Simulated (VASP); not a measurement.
# Al3Co4H in VASP: further runs

Al3Co4H is run at these levels: PBEsol; tasks: single point, relaxation of the atoms.

Everything below comes from runs of VASP 6.6.1. Logs are shortened: lines on timing, memory, paths and dates and some standing lists are left out, and cuts for length are marked.

## 1. The cell of the first run

The cell holds a slab with vacuum, 8 atoms: a = 2.823 Å, b = 2.823 Å, c = 27.468 Å, α = 90.00°, β = 90.00°, γ = 90.00°.

## 2. Single point, PBEsol

Contents of INCAR:

```
PREC = Accurate ; ENCUT = 520
EDIFF = 1E-6 ; ISMEAR = 0
SIGMA = 0.1 ; LREAL = False
LASPH = True ; NELM = 100
ALGO = Normal ; ISIF = 2
LWAVE = False ; LCHARG = True
LDIPOL = True ; IDIPOL = 3
DIPOL = 0.5 0.5 0.490 ; GGA = PS
LELF = True ; LVHAR = True
LVACPOTAV = True ; NBANDS = 33
```

Contents of KPOINTS:

```
Automatic mesh
0
Gamma
  10 10 1
```

Contents of POSCAR:

```
Al3Co4H
1.0
    2.8225855360      0.0000000000      0.0000000000
    0.0000000000      2.8225855360      0.0000000000
    0.0000000000      0.0000000000     27.4677566081
Co Al H
4 3 1
Direct
    0.5000000000      0.5000000000      0.3094537396
    0.5000000000      0.5000000000      0.4122136983
    0.5000000000      0.5000000000      0.5148652869
    0.5000000000      0.5000000000      0.6189824444
    0.0000000000      0.0000000000      0.3608337189
    0.0000000000      0.0000000000      0.4641835315
    0.0000000000      0.0000000000      0.5690095433
    0.5000000000      0.5000000000      0.6727320499
```

Potentials or basis: VASP PAW PBE potentials, release 64 (Co, Al, H).

Command:

```sh
$ cat potpaw_PBE.64/Co/POTCAR potpaw_PBE.64/Al/POTCAR potpaw_PBE.64/H/POTCAR > POTCAR
$ mpirun -np 1 vasp_std > vasp.out
```

OUTCAR:

```text
PREC = Accurate
   ENCUT = 520
   EDIFF = 1E-6
   ISMEAR = 0
   LREAL = False
   LASPH = True
   NELM = 100
   ISIF = 2
   GGA = PS

 ion  position               nearest neighbor table
   1  0.500  0.500  0.309-   5 2.44   5 2.44   5 2.44   5 2.44   2 2.82
   2  0.500  0.500  0.412-   5 2.44   5 2.44   5 2.44   5 2.44   6 2.45   6 2.45   6 2.45   6 2.45
                             3 2.82   1 2.82
   3  0.500  0.500  0.515-   6 2.43   6 2.43   6 2.43   6 2.43   7 2.49   7 2.49   7 2.49   7 2.49
                             2 2.82   4 2.86
   4  0.500  0.500  0.619-   8 1.48   7 2.42   7 2.42   7 2.42   7 2.42   3 2.86
   5  0.000  0.000  0.361-   1 2.44   1 2.44   1 2.44   1 2.44   2 2.44   2 2.44   2 2.44   2 2.44
                             6 2.84
   6  0.000  0.000  0.464-   3 2.43   3 2.43   3 2.43   3 2.43   2 2.45   2 2.45   2 2.45   2 2.45
                             5 2.84   7 2.88
   7  0.000  0.000  0.569-   4 2.42   4 2.42   4 2.42   4 2.42   3 2.49   3 2.49   3 2.49   3 2.49
                             6 2.88
   8  0.500  0.500  0.673-   4 1.48

  LATTYP: Found a simple tetragonal cell.
 ALAT       =     2.8225855360
 C/A-ratio  =     9.7314169076

  Lattice vectors:

 A1 = (   2.8225855360,   0.0000000000,   0.0000000000)
 A2 = (   0.0000000000,   2.8225855360,   0.0000000000)
 A3 = (   0.0000000000,   0.0000000000,  27.4677566081)

Analysis of symmetry for initial positions (statically):
=====================================================================
 Subroutine PRICEL returns:
 Original cell was already a primitive cell.

 Routine SETGRP: Setting up the symmetry group for a
 simple tetragonal supercell.

 Subroutine GETGRP returns: Found  8 space group operations
 (whereof  8 operations were pure point group operations)
 out of a pool of 16 trial point group operations.

The static configuration has the point symmetry C_4v.

Analysis of symmetry for dynamics (positions and initial velocities):
=====================================================================
 Subroutine PRICEL returns:
 Original cell was already a primitive cell.

 Routine SETGRP: Setting up the symmetry group for a
 simple tetragonal supercell.

 Subroutine GETGRP returns: Found  8 space group operations
 (whereof  8 operations were pure point group operations)
 out of a pool of 16 trial point group operations.

The dynamic configuration has the point symmetry C_4v.

 Subroutine INISYM returns: Found  8 space group operations
 (whereof  8 operations are pure point group operations),
 and found     1 'primitive' translations

----------------------------------------------------------------------------------------

                                     Primitive cell

  volume of cell :     218.8353

  direct lattice vectors                    reciprocal lattice vectors
     2.822585536  0.000000000  0.000000000     0.354285100  0.000000000  0.000000000
     0.000000000  2.822585536  0.000000000     0.000000000  0.354285100  0.000000000
     0.000000000  0.000000000 27.467756608     0.000000000  0.000000000  0.036406322

  length of vectors
     2.822585536  2.822585536 27.467756608     0.354285100  0.354285100  0.036406322

  position of ions in fractional coordinates (direct lattice)
     0.500000000  0.500000000  0.309453740
     0.500000000  0.500000000  0.412213698
     0.500000000  0.500000000  0.514865287
     0.500000000  0.500000000  0.618982444
     0.000000000  0.000000000  0.360833719
     0.000000000  0.000000000  0.464183531
     0.000000000  0.000000000  0.569009543
     0.500000000  0.500000000  0.672732050

  ion indices of the primitive-cell ions
   primitive index   ion index
                 1           1
                 2           2
                 3           3
                 4           4
                 5           5
                 6           6
                 7           7
                 8           8

----------------------------------------------------------------------------------------

 KPOINTS: Automatic mesh

Automatic generation of k-mesh.
 Grid dimensions read from file:
 generate k-points for:   10   10    1

 Generating k-lattice:

  Cartesian coordinates                     Fractional coordinates (reciprocal lattice)
     0.035428510  0.000000000  0.000000000     0.100000000  0.000000000  0.000000000
     0.000000000  0.035428510  0.000000000     0.000000000  0.100000000  0.000000000
     0.000000000  0.000000000  0.036406322     0.000000000  0.000000000  1.000000000

  Length of vectors
     0.035428510  0.035428510  0.036406322

  Shift w.r.t. Gamma in fractional coordinates (k-lattice)
     0.000000000  0.000000000  0.000000000

 Subroutine IBZKPT returns following result:
 ===========================================

 Found     21 irreducible k-points:

 Following reciprocal coordinates:
            Coordinates               Weight
  0.000000  0.000000  0.000000      1.000000
  0.100000  0.000000  0.000000      4.000000
  0.200000  0.000000  0.000000      4.000000
  0.300000  0.000000  0.000000      4.000000
  0.400000  0.000000  0.000000      4.000000
  0.500000  0.000000  0.000000      2.000000
[... 13 lines left out ...]
  0.500000  0.400000  0.000000      4.000000
  0.500000  0.500000  0.000000      1.000000
   k-points           NKPTS =     21   k-points in BZ     NKDIM =     21   number of bands    NBANDS=     33
   number of dos      NEDOS =    301   number of ions     NIONS =      8
   total plane-waves  NPLWV = 120960
   dimension x,y,z NGX =    24 NGY =   24 NGZ =  210
   dimension x,y,z NGXF=    48 NGYF=   48 NGZF=  420
   ions per type =               4   3   1
   NGX,Y,Z   is equivalent  to a cutoff of  14.14, 14.14, 12.71 a.u.
   NGXF,Y,Z  is equivalent  to a cutoff of  28.27, 28.27, 25.42 a.u.
 SYSTEM =  unknown system
   PREC   = accura    normal or accurate (medium, high low for compatibility)
   ISTART =      0    job   : 0-new  1-cont  2-samecut
   ICHARG =      2    charge: 1-file 2-atom 10-const
   ISPIN  =      1    spin polarized calculation?
   LNONCOLLINEAR =      F non collinear calculations
   LSORBIT =      F    spin-orbit coupling
   LASPH  =      T    aspherical Exc in radial PAW
   ENCUT  =  520.0 eV  38.22 Ry    6.18 a.u.   5.25  5.25 51.07*2*pi/ulx,y,z
   NELM   =    100;   NELMIN=  2; NELMDL= -5     # of ELM steps
   EDIFF  = 0.1E-05   stopping-criterion for ELM
   LREAL  =      F    real-space projection
   EDIFFG = 0.1E-04   stopping-criterion for IOM
   NSW    =      0    number of steps for IOM
   IBRION =     -1    ionic relax: 0-MD 1-quasi-New 2-CG
   NFREE  =      0    steps in history (QN), initial steepest desc. (CG)
   ISIF   =      2    stress and relaxation
   ISYM   =      2    0-nonsym 1-usesym 2-fastsym
   POTIM  = 0.5000    time-step for ionic-motion
   TEBEG  =    0.0;   TEEND  =   0.0 temperature during run
   PSTRESS=    0.0 pullay stress
   NELECT =      46.0000    total number of electrons
   NUPDOWN=      -1.0000    fix difference up-down
   EMIN   =  10.00;   EMAX   =-10.00  energy-range for DOS
   EFERMI =   0.00;   METHOD = LEGACY
   ISMEAR =     0;   SIGMA  =   0.10  broadening in eV -4-tet -1-fermi 0-gaus
   EFERMI_NEDOS =   21; number of points for ismear=-14 and -15
   IALGO  =     38    algorithm
   IMIX   =      4    mixing-type and parameters
     AMIX     =   0.40;   BMIX     =  1.00
     AMIX_MAG =   1.60;   BMIX_MAG =  1.00
  volume/ion in A,a.u.               =      27.35       184.60
  Fermi-wavevector in a.u.,A,eV,Ry     =   0.973393  1.839446 12.891443  0.947494
  Thomas-Fermi vector in A             =   2.103769
   LORBIT       =      0    0 simple, 1 ext, 2 COOP (PROOUT), +10 PAW based schemes
   GGA     = PS    functional components
   LHFCALC =     F    Hartree Fock is set to
   AEXX    =    0.0000 exact exchange contribution
   IVDW    =     0    specifies the selected vdW correction
   LEPSILON=     F    determine dielectric tensor
   LRPA    =     F    only Hartree local field effects (RPA)
 non-spin polarized calculation
 Gauss-broadening in eV      SIGMA  =   0.10
  energy-cutoff  :      520.00
  volume of cell :      218.84
 maximum number of plane-waves:      5967
 NGX is ok and might be reduce to    24
   NGX = 11   NGY = 11   NGZ =103

 number of electron      45.9999981 magnetization

 dipolmoment           0.000000      0.000000      0.077730 electrons x Angstroem

 Free energy of the ion-electron system (eV)
  ---------------------------------------------------
  ext. energy  EPLUGINS =         0.00000000
  ---------------------------------------------------
  free energy    TOTEN  =       -46.46760695 eV

  energy without entropy =      -46.44042882  energy(sigma->0) =      -46.45401788

 E-fermi :   0.3114     XC(G=0):  -5.5351

 val. band max:        0.2987450389   @ k =   0.4000   0.2000   0.0000
 cond. band min:       0.3161143226   @ k =   0.1000   0.0000   0.0000
 fundamental gap:      0.0173692837
 Fermi energy:         0.3114466331

 k-point     1 :       0.0000    0.0000    0.0000
  band No.  band energies     occupation
      1     -10.2479      2.00000
      2      -9.1143      2.00000
      3      -7.5346      2.00000
      4      -5.4567      2.00000
      5      -3.6148      2.00000
      6      -2.8528      2.00000
[... 25 lines left out ...]
     32       7.2744      0.00000
     33       7.5354      0.00000

 k-point     2 :       0.1000    0.0000    0.0000
  band No.  band energies     occupation
      1     -10.0569      2.00000
      2      -8.9314      2.00000
      3      -7.3749      2.00000
      4      -5.2692      2.00000
      5      -3.5038      2.00000
      6      -2.7801      2.00000
[... 25 lines left out ...]
     32       6.5960      0.00000
     33       6.8100      0.00000
[... 646 lines left out ...]
     32       4.7596      0.00000
     33       4.8971      0.00000

 k-point    21 :       0.5000    0.5000    0.0000
  band No.  band energies     occupation
      1      -4.4999      2.00000
      2      -3.8599      2.00000
      3      -3.2992      2.00000
      4      -3.2992      2.00000
      5      -2.8097      2.00000
      6      -2.8097      2.00000
[... 25 lines left out ...]
     32       3.8454      0.00000
     33       4.3408      0.00000

------------------------ aborting loop because EDIFF is reached ----------------------------------------

  FORCE on cell =-STRESS in cart. coord.  units (eV):
  Direction    XX          YY          ZZ          XY          YZ          ZX
  --------------------------------------------------------------------------------------
  -------------------------------------------------------------------------------------
  Total       -4.7882441     -4.7882441     -0.6902008      0.0000000      0.0000000      0.0000000
  in kB      -35.0565723    -35.0565723     -5.0532250      0.0000000      0.0000000      0.0000000
  external PRESSURE =     -25.0554565 kB  Pullay stress =       0.0000000 kB

 VOLUME and BASIS-vectors are now :
 -----------------------------------------------------------------------------
  energy-cutoff  :      520.00
  volume of cell :      218.84
      direct lattice vectors                 reciprocal lattice vectors
     2.822585536  0.000000000  0.000000000     0.354285100  0.000000000  0.000000000
     0.000000000  2.822585536  0.000000000     0.000000000  0.354285100  0.000000000
     0.000000000  0.000000000 27.467756608     0.000000000  0.000000000  0.036406322

 POSITION                                       TOTAL-FORCE (eV/Angst)
 -----------------------------------------------------------------------------------
      1.41129      1.41129      8.50000        -0.000000     -0.000000      0.627001
      1.41129      1.41129     11.32259        -0.000000     -0.000000      0.131311
      1.41129      1.41129     14.14219        -0.000000      0.000000      0.015352
      1.41129      1.41129     17.00206         0.000000     -0.000000     -0.006362
      0.00000      0.00000      9.91129        -0.000000     -0.000000     -0.758579
      0.00000      0.00000     12.75008        -0.000000     -0.000000     -0.005132
      0.00000      0.00000     15.62942        -0.000000     -0.000000     -0.009648
      1.41129      1.41129     18.47844        -0.000000     -0.000000      0.006056
 -----------------------------------------------------------------------------------
    total drift:                                0.000000     -0.000000      0.001207

  FREE ENERGIE OF THE ION-ELECTRON SYSTEM (eV)
  ---------------------------------------------------
  free  energy   TOTEN  =       -46.4676069482 eV

  energy  without entropy=      -46.4404288215  energy(sigma->0) =      -46.45401788

 vacuum level on the upper side and lower side of the slab         6.620         4.852
```

Run time: 5.3 min. Hardware: 1 thread of Intel Xeon 6975P-C (Granite Rapids), shared host; peak memory 0.41 GiB.

What came out:

| Item | Value |
| --- | --- |
| Free energy | -46.4676 eV |
| Largest force | 0.759 eV/Å |
| Band gap on the k mesh | zero (bands 23 and 24 overlap by 1.26 eV) |

Forces on the atoms (eV/Å):
```
Co   0.000  0.000  0.627
Co   0.000  0.000  0.131
Co   0.000  0.000  0.015
Co   0.000  0.000 -0.006
Al   0.000  0.000 -0.759
Al   0.000  0.000 -0.005
Al   0.000  0.000 -0.010
H    0.000  0.000  0.006
```

Levels at points of the mesh, in eV from the Fermi level:
| k point | band 20 | band 21 | band 22 | band 23 | band 24 | band 25 | band 26 | band 27 | band 28 | band 29 |
| --- | --- | --- | --- | --- | --- | --- | --- | --- | --- | --- |
| (0.00, 0.00, 0.00) | -0.31 | -0.31 | -0.25 | -0.25 | 0.07 | 0.11 | 1.00 | 2.35 | 4.01 | 4.75 |
| (0.50, 0.00, 0.00) | -0.56 | -0.48 | -0.26 | -0.18 | -0.14 | 0.11 | 0.45 | 0.52 | 1.37 | 2.90 |
| (0.50, 0.50, 0.00) | 0.06 | 0.52 | 0.56 | 0.92 | 0.92 | 2.19 | 2.77 | 2.77 | 2.77 | 2.96 |

Caveat: the PAW data sets were made with another functional, which shifts forces and pressure a little; the run has no spin polarisation.

## 3. Single point, PBEsol

Contents of INCAR:

```
SYSTEM = Al3Co4H
PREC     = Accurate       ! precision mode
ENCUT    = 520            ! plane-wave cutoff, eV
EDIFF    = 1E-6           ! SCF threshold, eV
ISMEAR   = 0              ! smearing method
SIGMA    = 0.1            ! smearing width, eV
LREAL    = .FALSE.        ! projectors in reciprocal space
LASPH    = .TRUE.         ! aspherical terms in the spheres
NELM     = 60             ! most SCF steps
ALGO     = Normal         ! electronic algorithm
ISIF     = 2              ! what is computed and relaxed
LWAVE    = .FALSE.        ! write WAVECAR
LCHARG   = .TRUE.         ! write CHGCAR
LDIPOL   = .TRUE.       
IDIPOL   = 3            
DIPOL    = 0.5 0.5 0.485
GGA      = PS             ! functional
LELF     = .TRUE.         ! ELF
LVHAR    = .TRUE.       
LVACPOTAV= .TRUE.       
NBANDS   = 33             ! bands
```

Contents of KPOINTS:

```
regular mesh
0
G
  10 10 1
  0 0 0
```

Contents of POSCAR:

```
Al3Co4H
1.0
    2.8225855360      0.0000000000      0.0000000000
    0.0000000000      2.8225855360      0.0000000000
    0.0000000000      0.0000000000     27.4677566081
Co Al H
4 3 1
Direct
    0.5000000000      0.5000000000      0.3094537396
    0.5000000000      0.5000000000      0.4122136983
    0.5000000000      0.5000000000      0.5146468869
    0.5000000000      0.5000000000      0.6179384278
    0.0000000000      0.0000000000      0.3608337189
    0.0000000000      0.0000000000      0.4634855679
    0.0000000000      0.0000000000      0.5664671555
    0.0000000000      0.0000000000      0.6349349764
```

Potentials or basis: VASP PAW PBE potentials, release 64 (Co, Al, H).

Command:

```sh
$ cat potpaw_PBE.64/Co/POTCAR potpaw_PBE.64/Al/POTCAR potpaw_PBE.64/H/POTCAR > POTCAR
$ mpirun -np 1 vasp_std > vasp.out
```

It took 4.1 min on 1 thread of Intel Xeon 6975P-C (Granite Rapids), shared host; peak memory 0.4 GiB.

Results (log left out):

```yaml
Free_energy: -47.0294 eV
Largest_force: 0.848 eV/Å
Band_gap_on_the_k_mesh: zero (bands 23 and 24 overlap by 0.85 eV)
```

Forces on the atoms (eV/Å):
```
Co   0.000  0.000  0.691
Co   0.000  0.000  0.151
Co   0.000  0.000  0.009
Co   0.000  0.000  0.026
Al   0.000  0.000 -0.848
Al   0.000  0.000 -0.001
Al   0.000  0.000 -0.036
H    0.000  0.000  0.007
```

Levels at points of the mesh, in eV from the Fermi level:
```
           k point  band 19  band 20  band 21  band 22  band 23  band 24  band 25  band 26  band 27  band 28
(0.00, 0.00, 0.00)    -0.46    -0.46    -0.34    -0.30    -0.30    -0.18     0.06     0.86     2.38     3.98
(0.50, 0.00, 0.00)    -0.88    -0.61    -0.49    -0.33    -0.18    -0.08     0.19     0.40     0.49     2.40
(0.50, 0.50, 0.00)    -0.09    -0.01     0.34     0.51     0.67     0.67     2.21     2.21     2.63     2.70
```

Caveat: the PAW data sets were made with another functional, which shifts forces and pressure a little; the run has no spin polarisation.

[end of part 1 of 2]
